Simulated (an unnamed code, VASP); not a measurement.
One calculation of CeO2, two programs

File POSCAR:

```
CeO2
1.0
    0.0000000000      2.6573790303      2.6573790303
    2.6573790303      0.0000000000      2.6573790303
    2.6573790303      2.6573790303      0.0000000000
Ce O
1 2
Direct
    0.0000000000      0.0000000000      0.0000000000
    0.2500000000      0.2500000000      0.2500000000
    0.7500000000      0.7500000000      0.7500000000
```

Contents of INCAR.step1:

```
SYSTEM = CeO2
PREC     = Accurate       ! precision mode
ENCUT    = 520            ! plane-wave cutoff, eV
ISMEAR   = -1             ! smearing method
SIGMA    = 0.1            ! smearing width, eV
LREAL    = .False.        ! projectors in reciprocal space
LASPH    = .True.         ! aspherical terms in the spheres
NELM     = 60             ! most SCF steps
NBANDS   = 19             ! bands
GGA      = PE             ! functional
ALGO     = Normal         ! electronic algorithm
EDIFF    = 1E-4           ! SCF threshold, eV
LWAVE    = .True.         ! write WAVECAR
LCHARG   = .False.        ! write CHGCAR
```

INCAR.step2

```
SYSTEM = CeO2
PREC     = Accurate       ! precision mode
ENCUT    = 520            ! plane-wave cutoff, eV
EDIFF    = 1E-6           ! SCF threshold, eV
ISMEAR   = -1             ! smearing method
SIGMA    = 0.1            ! smearing width, eV
LREAL    = .False.        ! projectors in reciprocal space
LASPH    = .True.         ! aspherical terms in the spheres
NELM     = 60             ! most SCF steps
ALGO     = Normal         ! electronic algorithm
ISIF     = 2              ! what is computed and relaxed
LWAVE    = .False.        ! write WAVECAR
LCHARG   = .False.        ! write CHGCAR
METAGGA  = R2SCAN         ! meta-GGA
LMIXTAU  = .True.       
NBANDS   = 19             ! bands
ISTART   = 1
```

The input KPOINTS:

```
regular mesh
0
Gamma
  11 11 11
  0 0 0
```

Input for the unnamed code:

```yaml
crystal:
  lattice:
    - [0.0, 2.657379030261, 2.657379030261]
    - [2.657379030261, 0.0, 2.657379030261]
    - [2.657379030261, 2.657379030261, 0.0]
  atoms:
    - { symbol: Ce, position: [0, 0, 0] }
    - { symbol: O, position: [0.25, 0.25, 0.25] }
    - { symbol: O, position: [0.75, 0.75, 0.75] }
kpoints:
  mp_grid: { grid: [11, 11, 11] }
hamiltonian:
  xc: r2scan
  pseudopotentials: { kind: paw }
scf:
  occupations: { method: fermi_dirac, width: 0.1 }
output:
  forces: true
  stress: true
```

Alike in both runs: task single point; functional r2SCAN; k mesh 11 × 11 × 11; occupations fermi-dirac, width 0.1 eV; no spin polarisation.

|  | VASP | unnamed code |
| --- | --- | --- |
| version | VASP 6.6.1 | unnamed-code development build |
| potentials or method | VASP PAW PBE potentials, release 64 (Ce, O), cutoff 520 eV | plane waves, PAW datasets (generated soft set 1) |
| valence electrons in the cell | 24 | 24 |

|  | VASP | unnamed code | unnamed code less VASP |
| --- | --- | --- | --- |
| gap on the k mesh at the Fermi level (eV) | 2.39 | 2.40 | +0.005 |

VASP's potentials were made for PBE, not for r2SCAN. The functional is the same, so the differences come from potentials, cutoffs and numerics.

Spin-orbit coupling is off throughout.

The command was `mpirun -np 1 vasp_std > vasp.out`.
